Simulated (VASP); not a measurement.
# Ca (I4/mmm) in VASP: single point with PBEsol

Aim: the single point of Ca with PBEsol.

Everything below comes from runs of VASP 6.6.1. Logs are shortened: lines on timing, memory, paths and dates and some standing lists are left out, and cuts for length are marked.

## 1. The cell of the first run

Symmetry: I4/mmm, No. 139, tetragonal system. The conventional cell has a = 4.256 Å, b = 4.256 Å, c = 4.480 Å, α = 90.00°, β = 90.00°, γ = 90.00°. Ca (site symmetry 4/mmm) has 14 Ca at 3.75 to 4.48 Å within 4.9 Å.

## 2. Single point, PBEsol (strain -0.050 along x and y, +0.000 along z)

Contents of INCAR:

```
SYSTEM = Ca
ALGO = Normal
EDIFF = 1E-6
ENCUT = 500
GGA = PS
GGA_COMPAT = .FALSE.
ISIF = 2
ISMEAR = 0
LASPH = .TRUE.
LCHARG = .FALSE.
LREAL = .FALSE.
LWAVE = .FALSE.
NBANDS = 11
NELM = 120
PREC = Accurate
SIGMA = 0.15
```

Contents of KPOINTS:

```
k-points
0
G
  16 16 16
  0 0 0
```

Contents of POSCAR:

```
Ca
1.0
   -2.1280000000      2.1280000000      2.2400000000
    2.1280000000     -2.1280000000      2.2400000000
    2.1280000000      2.1280000000     -2.2400000000
Ca
1
Direct
    0.0000000000      0.0000000000      0.0000000000
```

Potentials or basis: VASP PAW PBE potentials, release 64 (Ca_sv).

On the command line:

```sh
$ cat potpaw_PBE.64/Ca_sv/POTCAR > POTCAR
$ mpirun -np 1 vasp_std > vasp.out
```

OUTCAR:

```text
SYSTEM = Ca
   EDIFF = 1E-6
   ENCUT = 500
   GGA = PS
   ISIF = 2
   ISMEAR = 0
   LASPH = .TRUE.
   LREAL = .FALSE.
   NELM = 120
   PREC = Accurate

 ion  position               nearest neighbor table
   1  0.000  0.000  0.000-

  LATTYP: Found a body centered tetragonal cell.
 ALAT       =     4.2560000000
 C/A-ratio  =     1.0526315789

  Lattice vectors:

 A1 = (  -2.1280000000,   2.1280000000,   2.2400000000)
 A2 = (   2.1280000000,  -2.1280000000,   2.2400000000)
 A3 = (   2.1280000000,   2.1280000000,  -2.2400000000)

Analysis of symmetry for initial positions (statically):
=====================================================================
 Subroutine PRICEL returns:
 Original cell was already a primitive cell.

 Routine SETGRP: Setting up the symmetry group for a
 body centered tetragonal supercell.

 Subroutine GETGRP returns: Found 16 space group operations
 (whereof 16 operations were pure point group operations)
 out of a pool of 16 trial point group operations.

The static configuration has the point symmetry D_4h.

Analysis of symmetry for dynamics (positions and initial velocities):
=====================================================================
 Subroutine PRICEL returns:
 Original cell was already a primitive cell.

 Routine SETGRP: Setting up the symmetry group for a
 body centered tetragonal supercell.

 Subroutine GETGRP returns: Found 16 space group operations
 (whereof 16 operations were pure point group operations)
 out of a pool of 16 trial point group operations.

The dynamic configuration has the point symmetry D_4h.

 Subroutine INISYM returns: Found 16 space group operations
 (whereof 16 operations are pure point group operations),
 and found     1 'primitive' translations

----------------------------------------------------------------------------------------

                                     Primitive cell

  volume of cell :      40.5743

  direct lattice vectors                    reciprocal lattice vectors
    -2.128000000  2.128000000  2.240000000     0.000000000  0.234962406  0.223214286
     2.128000000 -2.128000000  2.240000000     0.234962406  0.000000000  0.223214286
     2.128000000  2.128000000 -2.240000000     0.234962406  0.234962406  0.000000000

  length of vectors
     3.751582066  3.751582066  3.751582066     0.324086330  0.324086330  0.332287021

  position of ions in fractional coordinates (direct lattice)
     0.000000000  0.000000000  0.000000000

  ion indices of the primitive-cell ions
   primitive index   ion index
                 1           1

----------------------------------------------------------------------------------------

 KPOINTS: k-points

Automatic generation of k-mesh.
 Grid dimensions read from file:
 generate k-points for:   16   16   16

 Generating k-lattice:

  Cartesian coordinates                     Fractional coordinates (reciprocal lattice)
     0.000000000  0.014685150  0.013950893     0.062500000  0.000000000 -0.000000000
     0.014685150  0.000000000  0.013950893     0.000000000  0.062500000 -0.000000000
     0.014685150  0.014685150  0.000000000     0.000000000  0.000000000  0.062500000

  Length of vectors
     0.020255396  0.020255396  0.020767939

  Shift w.r.t. Gamma in fractional coordinates (k-lattice)
     0.000000000  0.000000000  0.000000000

 Subroutine IBZKPT returns following result:
 ===========================================

 Found    349 irreducible k-points:

 Following reciprocal coordinates:
            Coordinates               Weight
  0.000000  0.000000  0.000000      1.000000
  0.062500  0.000000  0.000000      8.000000
  0.125000  0.000000  0.000000      8.000000
  0.187500  0.000000 -0.000000      8.000000
  0.250000  0.000000  0.000000      8.000000
  0.312500  0.000000  0.000000      8.000000
[... 16 lines left out ...]
 -0.125000  0.062500  0.000000     16.000000
 -0.062500  0.062500  0.000000      4.000000
 [... further k-points ...]
   k-points           NKPTS =    349   k-points in BZ     NKDIM =    349   number of bands    NBANDS=     11
   number of dos      NEDOS =    301   number of ions     NIONS =      1
   total plane-waves  NPLWV =  21952
   dimension x,y,z NGX =    28 NGY =   28 NGZ =   28
   dimension x,y,z NGXF=    56 NGYF=   56 NGZF=   56
   ions per type =               1
   NGX,Y,Z   is equivalent  to a cutoff of  12.41, 12.41, 12.41 a.u.
   NGXF,Y,Z  is equivalent  to a cutoff of  24.82, 24.82, 24.82 a.u.
 SYSTEM =  Ca
   PREC   = accura    normal or accurate (medium, high low for compatibility)
   ISTART =      0    job   : 0-new  1-cont  2-samecut
   ICHARG =      2    charge: 1-file 2-atom 10-const
   ISPIN  =      1    spin polarized calculation?
   LNONCOLLINEAR =      F non collinear calculations
   LSORBIT =      F    spin-orbit coupling
   LASPH  =      T    aspherical Exc in radial PAW
   ENCUT  =  500.0 eV  36.75 Ry    6.06 a.u.   6.84  6.84  6.84*2*pi/ulx,y,z
   NELM   =    120;   NELMIN=  2; NELMDL= -5     # of ELM steps
   EDIFF  = 0.1E-05   stopping-criterion for ELM
   LREAL  =      F    real-space projection
   EDIFFG = 0.1E-04   stopping-criterion for IOM
   NSW    =      0    number of steps for IOM
   IBRION =     -1    ionic relax: 0-MD 1-quasi-New 2-CG
   NFREE  =      0    steps in history (QN), initial steepest desc. (CG)
   ISIF   =      2    stress and relaxation
   ISYM   =      2    0-nonsym 1-usesym 2-fastsym
   POTIM  = 0.5000    time-step for ionic-motion
   TEBEG  =    0.0;   TEEND  =   0.0 temperature during run
   PSTRESS=    0.0 pullay stress
   NELECT =      10.0000    total number of electrons
   NUPDOWN=      -1.0000    fix difference up-down
   EMIN   =  10.00;   EMAX   =-10.00  energy-range for DOS
   EFERMI =   0.00;   METHOD = LEGACY
   ISMEAR =     0;   SIGMA  =   0.15  broadening in eV -4-tet -1-fermi 0-gaus
   EFERMI_NEDOS =   21; number of points for ismear=-14 and -15
   IALGO  =     38    algorithm
   IMIX   =      4    mixing-type and parameters
     AMIX     =   0.40;   BMIX     =  1.00
     AMIX_MAG =   1.60;   BMIX_MAG =  1.00
  volume/ion in A,a.u.               =      40.57       273.81
  Fermi-wavevector in a.u.,A,eV,Ry     =   1.026418  1.939649 14.334209  1.053535
  Thomas-Fermi vector in A             =   2.160310
   LORBIT       =      0    0 simple, 1 ext, 2 COOP (PROOUT), +10 PAW based schemes
   GGA     = PS    functional components
   LHFCALC =     F    Hartree Fock is set to
   AEXX    =    0.0000 exact exchange contribution
   IVDW    =     0    specifies the selected vdW correction
   LEPSILON=     F    determine dielectric tensor
   LRPA    =     F    only Hartree local field effects (RPA)
 non-spin polarized calculation
 Gauss-broadening in eV      SIGMA  =   0.15
  energy-cutoff  :      500.00
  volume of cell :       40.57
 maximum number of plane-waves:      1048
   NGX = 13   NGY = 13   NGZ = 13

 number of electron      10.0000001 magnetization

 Free energy of the ion-electron system (eV)
  ---------------------------------------------------
  ext. energy  EPLUGINS =         0.00000000
  ---------------------------------------------------
  free energy    TOTEN  =        -2.12696960 eV

  energy without entropy =       -2.10999762  energy(sigma->0) =       -2.11848361

 E-fermi :   2.0981     XC(G=0):  -7.9343

 val. band max:        2.0980551507   @ k =  -0.4375  -0.4375   0.3125
 cond. band min:       2.1112894030   @ k =   0.3750   0.1250   0.1250
 fundamental gap:      0.0132342523
 Fermi energy:         2.0980787781

 k-point     1 :       0.0000    0.0000    0.0000
  band No.  band energies     occupation
      1     -39.6937      2.00000
      2     -20.6816      2.00000
      3     -20.6816      2.00000
      4     -20.6731      2.00000
      5      -2.0530      2.00000
      6       4.3642      0.00000
      7       4.3642      0.00000
      8       4.5974      0.00000
      9       5.3856      0.00000
     10       5.6828      0.00000
     11      12.1824      0.00000

 k-point     2 :       0.0625    0.0000    0.0000
  band No.  band energies     occupation
      1     -39.6930      2.00000
      2     -20.6860      2.00000
      3     -20.6836      2.00000
      4     -20.6751      2.00000
      5      -1.9807      2.00000
      6       4.3389      0.00000
      7       4.3647      0.00000
      8       4.6085      0.00000
      9       5.3445      0.00000
     10       5.6641      0.00000
     11      12.1949      0.00000

 k-point     3 :       0.1250    0.0000    0.0000
  band No.  band energies     occupation
      1     -39.6911      2.00000
      2     -20.7030      2.00000
      3     -20.6893      2.00000
      4     -20.6763      2.00000
      5      -1.7670      2.00000
      6       4.2298      0.00000
      7       4.2937      0.00000
      8       4.7228      0.00000
      9       5.2593      0.00000
     10       5.6347      0.00000
     11      11.9692      0.00000

 k-point     4 :       0.1875    0.0000   -0.0000
  band No.  band energies     occupation
      1     -39.6881      2.00000
      2     -20.7298      2.00000
      3     -20.6978      2.00000
      4     -20.6765      2.00000
      5      -1.4208      2.00000
      6       3.9830      0.00000
      7       4.1406      0.00000
      8       4.9710      0.00000
      9       5.2231      0.00000
     10       5.6230      0.00000
     11      11.1350      0.00000
[... 239 lines left out ...]
 k-point    22 :      -0.1875    0.0625    0.0000
  band No.  band energies     occupation
      1     -39.6892      2.00000
      2     -20.7208      2.00000
      3     -20.6920      2.00000
      4     -20.6789      2.00000
      5      -1.5468      2.00000
      6       4.0694      0.00000
      7       4.2229      0.00000
      8       4.8391      0.00000
      9       5.2546      0.00000
     10       5.6112      0.00000
     11      11.6044      0.00000

 k-point    23 :      -0.1250    0.0625    0.0000
  band No.  band energies     occupation
      1     -39.6916      2.00000
      2     -20.6993      2.00000
      3     -20.6845      2.00000
      4     -20.6778      2.00000
      5      -1.8303      2.00000
      6       4.2331      0.00000
      7       4.3895      0.00000
      8       4.6218      0.00000
      9       5.3475      0.00000
     10       5.5928      0.00000
     11      12.2400      0.00000

 k-point    24 :      -0.0625    0.0625    0.0000
  band No.  band energies     occupation
      1     -39.6930      2.00000
      2     -20.6880      2.00000
      3     -20.6818      2.00000
      4     -20.6753      2.00000
      5      -1.9769      2.00000
      6       4.3102      0.00000
      7       4.4211      0.00000
      8       4.5651      0.00000
      9       5.3931      0.00000
     10       5.6256      0.00000
     11      12.2844      0.00000

 [... further k-points ...]
[... 5 lines left out ...]
  --------------------------------------------------------------------------------------
  -------------------------------------------------------------------------------------
  Total       -0.0236706     -0.0236706      0.0101709      0.0000000     -0.0000000      0.0000000
  in kB       -0.9346927     -0.9346927      0.4016232      0.0000000     -0.0000000      0.0000000
  external PRESSURE =      -0.4892541 kB  Pullay stress =       0.0000000 kB

 VOLUME and BASIS-vectors are now :
 -----------------------------------------------------------------------------
  energy-cutoff  :      500.00
  volume of cell :       40.57
      direct lattice vectors                 reciprocal lattice vectors
    -2.128000000  2.128000000  2.240000000     0.000000000  0.234962406  0.223214286
     2.128000000 -2.128000000  2.240000000     0.234962406  0.000000000  0.223214286
     2.128000000  2.128000000 -2.240000000     0.234962406  0.234962406  0.000000000

 POSITION                                       TOTAL-FORCE (eV/Angst)
 -----------------------------------------------------------------------------------
      0.00000      0.00000      0.00000         0.000000     -0.000000      0.000000
 -----------------------------------------------------------------------------------
    total drift:                               -0.000000     -0.000000     -0.000000

  FREE ENERGIE OF THE ION-ELECTRON SYSTEM (eV)
  ---------------------------------------------------
  free  energy   TOTEN  =        -2.1269696000 eV

  energy  without entropy=       -2.1099976213  energy(sigma->0) =       -2.11848361
```

Wall time 2.5 min (1 thread of Intel Xeon 8481C, shared host); peak memory 0.27 GiB.

Results:

```
Free energy            : -2.1270 eV
Pressure               : 0.0 GPa
Band gap on the k mesh : zero (bands 5 and 6 overlap by 0.35 eV)
```

Stress tensor (GPa, compression positive):
```
-0.09  0.00  0.00
 0.00 -0.09  0.00
 0.00  0.00  0.04
```

Caveat: the cell differs from its parent crystal (strain -0.050 along x and y, +0.000 along z); the PAW data sets were made with another functional, which shifts forces and pressure a little.
